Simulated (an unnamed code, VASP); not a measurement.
# KI: VASP beside the unnamed code

File INCAR:

```
SYSTEM = KI
ALGO = Normal
EDIFF = 1E-7
ENCUT = 520
GGA = CA
ISIF = 2
ISMEAR = 0
LASPH = .TRUE.
LCHARG = .TRUE.
LELF = .TRUE.
LREAL = .FALSE.
LVHAR = .TRUE.
LWAVE = .FALSE.
NBANDS = 24
NELM = 60
PREC = Accurate
SIGMA = 0.05
```

Contents of KPOINTS:

```
k-points
0
G
  6 6 4
  0 0 0
```

The input POSCAR:

```
KI
1.0
    2.6525327266     -4.4921035383      0.0000000000
    2.6525327266      4.4921035383      0.0000000000
    0.0000000000      0.0000000000      7.7856517937
K I
2 2
Direct
    0.5000000000      0.5000000000      0.5000000000
    0.5000000000      0.5000000000      0.0000000000
    0.8402300000      0.1597700000      0.2500000000
    0.1597700000      0.8402300000      0.7500000000
```

Input for the unnamed code:

```yaml
crystal:
  lattice:
    - [2.6525327266, -4.4921035383, 0.0]
    - [2.6525327266, 4.4921035383, 0.0]
    - [0.0, 0.0, 7.7856517937]
  atoms:
    - { symbol: K, position: [0.5, 0.5, 0.5] }
    - { symbol: K, position: [0.5, 0.5, 0.0] }
    - { symbol: I, position: [0.84023, 0.15977, 0.25] }
    - { symbol: I, position: [0.15977, 0.84023, 0.75] }
basis:
  ecutwfc: 420
kpoints:
  mp_grid: { grid: [6, 6, 4] }
hamiltonian:
  xc: lda
scf:
  occupations: { method: gaussian, width: 0.05 }
output:
  forces: true
  stress: true
  eigenvalues: true
```

Alike in both runs: task single point; functional LDA; k mesh 6 × 6 × 4; occupations gaussian, width 0.05 eV; no spin polarisation.

|  | VASP | unnamed code |
| --- | --- | --- |
| version | VASP 6.6.1 | unnamed code |
| potentials or method | VASP PAW LDA potentials, release 64 (K_sv, I) | scalar-relativistic, plane waves, PAW |
| plane-wave cutoff (eV) | 520 | 420 |
| valence electrons in the cell | 32 | 52 |

VASP gave:

```
gap on the k mesh at the Fermi level (eV)                     : 3.30
least direct gap on the mesh (eV)                             : 3.30
pressure (GPa)                                                : -1.6
traceless stress, the component that is largest in VASP (GPa) : 1.31
rms of the force components (eV/Å)                            : 0.016
```

Problem. What did the unnamed code give for the same quantities?

Solution. gap on the k mesh at the Fermi level (eV): 3.29; least direct gap on the mesh (eV): 3.29; pressure (GPa): -1.7; traceless stress, the component that is largest in VASP (GPa): 1.31; rms of the force components (eV/Å): 0.016.

LDA's correlation is that of Perdew and Zunger in VASP and of Perdew and Wang (1992) in the unnamed code. Atom by atom the forces differ by 0.000 eV/Å (rms over components). VASP's potentials hold 32 valence electrons a cell and the unnamed code's 52, so a difference there can come from the potentials and not from the codes.

Neither program's run includes spin-orbit coupling.
